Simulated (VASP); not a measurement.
# B8N7 (a cell with a defect) in VASP: a series of runs

Runs on B8N7 (a cell with a defect). Level: PBE. Tasks: single point.

Program: VASP 6.6.1. These are calculated values, not measurements. Logs are shortened: lines on timing, memory, paths and dates and some standing lists are left out, and cuts for length are marked.

### 1 The cell of the first run

The cell holds a defect, 15 atoms: a = 4.936 Å, b = 4.936 Å, c = 5.108 Å, α = 104.99°, β = 104.99°, γ = 117.68°.

### 2 Single point, PBE

The input, INCAR:

```
PREC = Accurate
ENCUT = 520
EDIFF = 1E-6
ISMEAR = 0
SIGMA = 0.05
LREAL = Auto
LASPH = True
NELM = 100
ALGO = Normal
ISIF = 2
LWAVE = False
LCHARG = False
GGA = PE
NBANDS = 42
NELECT = 56.0
```

The input, KPOINTS:

```
regular mesh
0
Gamma
  6 6 6
```

The input, POSCAR:

```
B8N7
1.0
   -1.2770455854     -2.2119078376     -4.2240394007
   -1.2770455854     -2.2119078376      4.2240394007
   -2.5540911709      4.4238156750      0.0000000000
B N
8 7
Direct
    0.6667526990      0.6665806343      0.8333333333
    0.6667526990      0.6665806343      0.3333333333
    0.1667526990      0.1665806343      0.8333333333
    0.1667526990      0.1665806343      0.3333333333
    0.0834193657      0.5832473010      0.1666666667
    0.0834193657      0.5832473010      0.6666666667
    0.5834193657      0.0832473010      0.1666666667
    0.5834193657      0.0832473010      0.6666666667
    0.8145220241      0.4396940888      0.3135540282
    0.3540806343      0.9792526990      0.8333333333
    0.3540806343      0.9792526990      0.3333333333
    0.2707473010      0.3959193657      0.1666666667
    0.2707473010      0.3959193657      0.6666666667
    0.7707473010      0.8959193657      0.1666666667
    0.7707473010      0.8959193657      0.6666666667
```

Potentials or basis: VASP PAW PBE potentials, release 64 (B, N).

Launch:

```bash
$ cat potpaw_PBE.64/B/POTCAR potpaw_PBE.64/N/POTCAR > POTCAR
$ mpirun -np 1 vasp_std > vasp.out
```

OUTCAR:

```text
PREC = Accurate
   ENCUT = 520
   EDIFF = 1E-6
   ISMEAR = 0
   LREAL = Auto
   LASPH = True
   NELM = 100
   ISIF = 2
   GGA = PE
   NELECT = 56.0

 ion  position               nearest neighbor table
   1  0.667  0.667  0.833-  15 1.57  13 1.57  14 1.57
   2  0.667  0.667  0.333-  14 1.57  12 1.57  15 1.57   9 1.59
   3  0.167  0.167  0.833-  13 1.57  15 1.57  12 1.57  10 1.58
   4  0.167  0.167  0.333-  12 1.57  14 1.57  13 1.57  11 1.58
   5  0.083  0.583  0.167-  11 1.57  12 1.58   9 1.66
   6  0.083  0.583  0.667-  10 1.57  13 1.58   9 1.66
   7  0.583  0.083  0.167-   9 1.40  11 1.57  10 1.57  14 1.58
   8  0.583  0.083  0.667-  10 1.57  11 1.57  15 1.58
   9  0.815  0.440  0.314-   7 1.40   2 1.59   5 1.66   6 1.66
  10  0.354  0.979  0.833-   8 1.57   6 1.57   7 1.57   3 1.58
  11  0.354  0.979  0.333-   7 1.57   5 1.57   8 1.57   4 1.58
  12  0.271  0.396  0.167-   4 1.57   2 1.57   3 1.57   5 1.58
  13  0.271  0.396  0.667-   3 1.57   1 1.57   4 1.57   6 1.58
  14  0.771  0.896  0.167-   2 1.57   4 1.57   1 1.57   7 1.58
  15  0.771  0.896  0.667-   1 1.57   3 1.57   2 1.57   8 1.58

  LATTYP: Found a face centered orthorhombic cell.
 ALAT       =     5.1081823418
 B/A-ratio  =     1.6538326622
 C/A-ratio  =     1.7320508075

  Lattice vectors:

 A1 = (  -3.8311367563,   2.2119078374,   4.2240394007)
 A2 = (  -5.1081823417,  -0.0000000002,   0.0000000000)
 A3 = (  -1.2770455854,  -2.2119078376,   4.2240394007)

Analysis of symmetry for initial positions (statically):
=====================================================================
 Subroutine PRICEL returns:
 Original cell was already a primitive cell.

 Routine SETGRP: Setting up the symmetry group for a
 face centered orthorhombic supercell.

 Subroutine GETGRP returns: Found  1 space group operations
 (whereof  1 operations were pure point group operations)
 out of a pool of  8 trial point group operations.

The static configuration has the point symmetry C_1 .

Analysis of symmetry for dynamics (positions and initial velocities):
=====================================================================
 Subroutine PRICEL returns:
 Original cell was already a primitive cell.

 Routine SETGRP: Setting up the symmetry group for a
 face centered orthorhombic supercell.

 Subroutine GETGRP returns: Found  1 space group operations
 (whereof  1 operations were pure point group operations)
 out of a pool of  8 trial point group operations.

The dynamic configuration has the point symmetry C_1 .

 Subroutine INISYM returns: Found  1 space group operations
 (whereof  1 operations are pure point group operations),
 and found     1 'primitive' translations

----------------------------------------------------------------------------------------

                                     Primitive cell

  volume of cell :      95.4534

  direct lattice vectors                    reciprocal lattice vectors
    -1.277045585 -2.211907838 -4.224039401    -0.195764351 -0.113024601 -0.118370108
    -1.277045585 -2.211907838  4.224039401    -0.195764351 -0.113024601  0.118370108
    -2.554091171  4.423815675  0.000000000    -0.195764351  0.113024601  0.000000000

  length of vectors
     4.936181780  4.936181780  5.108182342     0.255166071  0.255166071  0.226049201

  position of ions in fractional coordinates (direct lattice)
     0.666752699  0.666580634  0.833333333
     0.666752699  0.666580634  0.333333333
     0.166752699  0.166580634  0.833333333
     0.166752699  0.166580634  0.333333333
     0.083419366  0.583247301  0.166666667
     0.083419366  0.583247301  0.666666667
     0.583419366  0.083247301  0.166666667
     0.583419366  0.083247301  0.666666667
     0.814522024  0.439694089  0.313554028
     0.354080634  0.979252699  0.833333333
     0.354080634  0.979252699  0.333333333
     0.270747301  0.395919366  0.166666667
     0.270747301  0.395919366  0.666666667
[... 24 lines left out ...]

Automatic generation of k-mesh.
 Grid dimensions read from file:
 generate k-points for:    6    6    6

 Generating k-lattice:

  Cartesian coordinates                     Fractional coordinates (reciprocal lattice)
    -0.032627392 -0.018837433 -0.019728351     0.166666667  0.000000000  0.000000000
    -0.032627392 -0.018837433  0.019728351     0.000000000  0.166666667  0.000000000
    -0.032627392  0.018837433  0.000000000     0.000000000  0.000000000  0.166666667

  Length of vectors
     0.042527679  0.042527679  0.037674867

  Shift w.r.t. Gamma in fractional coordinates (k-lattice)
     0.000000000  0.000000000  0.000000000

 Subroutine IBZKPT returns following result:
 ===========================================

 Found    112 irreducible k-points:

 Following reciprocal coordinates:
            Coordinates               Weight
  0.000000  0.000000  0.000000      1.000000
  0.166667  0.000000  0.000000      2.000000
 -0.000000  0.166667 -0.166667      2.000000
  0.000000 -0.166667  0.000000      2.000000
 -0.166667  0.000000  0.166667      2.000000
  0.333333 -0.000000 -0.000000      2.000000
[... 16 lines left out ...]
  0.500000 -0.166667 -0.333333      2.000000
 -0.333333  0.166667  0.000000      2.000000
 [... further k-points ...]
   k-points           NKPTS =    112   k-points in BZ     NKDIM =    112   number of bands    NBANDS=     42
   number of dos      NEDOS =    301   number of ions     NIONS =     15
   total plane-waves  NPLWV =  64000
   dimension x,y,z NGX =    40 NGY =   40 NGZ =   40
   dimension x,y,z NGXF=    80 NGYF=   80 NGZF=   80
   ions per type =               8   7
   NGX,Y,Z   is equivalent  to a cutoff of  13.47, 13.47, 13.02 a.u.
   NGXF,Y,Z  is equivalent  to a cutoff of  26.94, 26.94, 26.04 a.u.
 SYSTEM =  unknown system
   PREC   = accura    normal or accurate (medium, high low for compatibility)
   ISTART =      0    job   : 0-new  1-cont  2-samecut
   ICHARG =      2    charge: 1-file 2-atom 10-const
   ISPIN  =      1    spin polarized calculation?
   LNONCOLLINEAR =      F non collinear calculations
   LSORBIT =      F    spin-orbit coupling
   LASPH  =      T    aspherical Exc in radial PAW
   ENCUT  =  520.0 eV  38.22 Ry    6.18 a.u.   9.18  9.18  9.50*2*pi/ulx,y,z
   NELM   =    100;   NELMIN=  2; NELMDL= -5     # of ELM steps
   EDIFF  = 0.1E-05   stopping-criterion for ELM
   LREAL  =      T    real-space projection
   EDIFFG = 0.1E-04   stopping-criterion for IOM
   NSW    =      0    number of steps for IOM
   IBRION =     -1    ionic relax: 0-MD 1-quasi-New 2-CG
   NFREE  =      0    steps in history (QN), initial steepest desc. (CG)
   ISIF   =      2    stress and relaxation
   ISYM   =      2    0-nonsym 1-usesym 2-fastsym
   POTIM  = 0.5000    time-step for ionic-motion
   TEBEG  =    0.0;   TEEND  =   0.0 temperature during run
   PSTRESS=    0.0 pullay stress
   NELECT =      56.0000    total number of electrons
   NUPDOWN=      -1.0000    fix difference up-down
   EMIN   =  10.00;   EMAX   =-10.00  energy-range for DOS
   EFERMI =   0.00;   METHOD = LEGACY
   ISMEAR =     0;   SIGMA  =   0.05  broadening in eV -4-tet -1-fermi 0-gaus
   EFERMI_NEDOS =   21; number of points for ismear=-14 and -15
   IALGO  =     38    algorithm
   IMIX   =      4    mixing-type and parameters
     AMIX     =   0.40;   BMIX     =  1.00
     AMIX_MAG =   1.60;   BMIX_MAG =  1.00
  volume/ion in A,a.u.               =       6.36        42.94
  Fermi-wavevector in a.u.,A,eV,Ry     =   1.370483  2.589838 25.554792  1.878224
  Thomas-Fermi vector in A             =   2.496265
   LORBIT       =      0    0 simple, 1 ext, 2 COOP (PROOUT), +10 PAW based schemes
   GGA     = PE    functional components
   LHFCALC =     F    Hartree Fock is set to
   AEXX    =    0.0000 exact exchange contribution
   IVDW    =     0    specifies the selected vdW correction
   LEPSILON=     F    determine dielectric tensor
   LRPA    =     F    only Hartree local field effects (RPA)
 non-spin polarized calculation
 Gauss-broadening in eV      SIGMA  =   0.05
  energy-cutoff  :      520.00
  volume of cell :       95.45
 maximum number of plane-waves:      2616
 NGX is ok and might be reduce to    40

 number of electron      56.0000003 magnetization

 Free energy of the ion-electron system (eV)
  ---------------------------------------------------
  ext. energy  EPLUGINS =         0.00000000
  ---------------------------------------------------
  free energy    TOTEN  =      -144.12122509 eV

  energy without entropy =     -144.11586972  energy(sigma->0) =     -144.11854740

 E-fermi :   5.3858     XC(G=0): -12.1571

 val. band max:        5.3767767713   @ k =  -0.1667   0.3333  -0.0000
 cond. band min:       5.3887502502   @ k =   0.3333   0.3333  -0.0000
 fundamental gap:      0.0119734789
 Fermi energy:         5.3858305294

 k-point     1 :       0.0000    0.0000    0.0000
  band No.  band energies     occupation
      1     -12.9842      2.00000
      2      -9.5018      2.00000
      3      -9.0583      2.00000
      4      -8.7393      2.00000
      5      -8.7008      2.00000
      6      -8.5479      2.00000
[... 1021 lines left out ...]
     39      15.9706      0.00000
     40      16.1299      0.00000

 [... further k-points ...]

 [bands above 40 left out]

------------------------ aborting loop because EDIFF is reached ----------------------------------------

  FORCE on cell =-STRESS in cart. coord.  units (eV):
  Direction    XX          YY          ZZ          XY          YZ          ZX
  --------------------------------------------------------------------------------------
  -------------------------------------------------------------------------------------
  Total      -33.7750139    -36.3572209    -36.5573785      1.5972137     -1.1518968     -1.3424573
  in kB     -566.9108175   -610.2529476   -613.6125773     26.8090994    -19.3344929    -22.5330345
  external PRESSURE =    -596.9254475 kB  Pullay stress =       0.0000000 kB

 VOLUME and BASIS-vectors are now :
 -----------------------------------------------------------------------------
  energy-cutoff  :      520.00
  volume of cell :       95.45
      direct lattice vectors                 reciprocal lattice vectors
    -1.277045585 -2.211907838 -4.224039401    -0.195764351 -0.113024601 -0.118370108
    -1.277045585 -2.211907838  4.224039401    -0.195764351 -0.113024601  0.118370108
    -2.554091171  4.423815675  0.000000000    -0.195764351  0.113024601  0.000000000

 POSITION                                       TOTAL-FORCE (eV/Angst)
 -----------------------------------------------------------------------------------
     -3.83114      0.73730     -0.00073        -0.313075      0.171103      4.024152
     -2.55409     -1.47461     -0.00073         0.400375      0.007691     -0.224220
     -2.55409      2.94921     -0.00073        -0.079508      0.027177     -0.519157
     -1.27705      0.73730     -0.00073         0.032811     -0.007611     -0.310596
     -1.27705     -0.73730      2.11129        -2.934532      2.091830     -1.687427
     -2.55409      1.47461      2.11129         0.181695     -3.704962     -1.433906
     -1.27705     -0.73730     -2.11275         2.850133      1.257327     -1.072028
     -2.55409      1.47461     -2.11275         3.269453      2.213309     -1.560046
     -2.40254     -1.38711     -1.58329        -5.517521     -2.845457      1.543389
     -3.83114      0.73730      2.64075         0.722942      0.208074      0.605616
     -2.55409     -1.47461      2.64075         0.431199      0.470275      0.656767
     -1.27705     -0.73730      0.52873         0.995215     -0.219311      1.815797
     -2.55409      1.47461      0.52873        -0.402450      0.338493     -0.050675
     -2.55409     -2.94921      0.52873         0.885969     -0.126881     -1.480145
     -3.83114     -0.73730      0.52873        -0.522706      0.118943     -0.307522
 -----------------------------------------------------------------------------------
    total drift:                               -0.001633      0.000636      0.003575

  FREE ENERGIE OF THE ION-ELECTRON SYSTEM (eV)
  ---------------------------------------------------
  free  energy   TOTEN  =      -144.1212250870 eV

  energy  without entropy=     -144.1158697192  energy(sigma->0) =     -144.11854740
```

It took 29 min on 1 thread of Intel Xeon 8259CL, shared host; peak memory 0.39 GiB.

Results:

- Free energy: -144.1212 eV
- Largest force: 6.397 eV/Å

Forces on the atoms (eV/Å):
```
B   -0.313  0.171  4.024
B    0.400  0.008 -0.224
B   -0.080  0.027 -0.519
B    0.033 -0.008 -0.311
B   -2.935  2.092 -1.687
B    0.182 -3.705 -1.434
B    2.850  1.257 -1.072
B    3.269  2.213 -1.560
N   -5.518 -2.845  1.543
N    0.723  0.208  0.606
N    0.431  0.470  0.657
N    0.995 -0.219  1.816
N   -0.402  0.338 -0.051
N    0.886 -0.127 -1.480
N   -0.523  0.119 -0.308
```

Levels at points of the mesh, in eV from the Fermi level:
```tsv
k point	band 25	band 26	band 27	band 28	band 29	band 30	band 31	band 32
(0.00, 0.00, 0.00)	-1.02	-0.74	0.17	0.54	0.67	5.74	6.81	6.98
(0.50, 0.00, 0.00)	-1.26	-0.94	-0.65	-0.21	0.22	3.50	5.23	5.93
(0.00, 0.50, 0.50)	-1.25	-0.96	-0.63	-0.33	0.40	3.51	5.23	5.83
(0.00, 0.50, 0.00)	-1.25	-0.92	-0.61	-0.21	0.20	3.62	5.11	6.01
(0.50, 0.00, 0.50)	-1.35	-1.03	-0.68	-0.18	0.31	3.68	5.21	5.89
(0.50, 0.50, 0.00)	-0.84	-0.63	-0.23	0.24	0.25	3.72	6.56	6.94
(0.00, 0.00, 0.50)	-1.01	-0.88	-0.21	0.06	0.40	3.67	5.82	6.22
(0.50, 0.50, 0.50)	-2.18	-1.28	-1.27	-1.07	0.58	3.67	4.15	5.57
```

Caveat: the cell carries a net charge on a neutralising background, which shifts energy and pressure; the cell differs from its parent crystal (atoms taken out, atom 9 moved 0.000 of the way to it and +0.175 Å across, host rigid); the cell is charged against a uniform background, so pressure and absolute levels hang on convention.

[end of part 1 of 2]
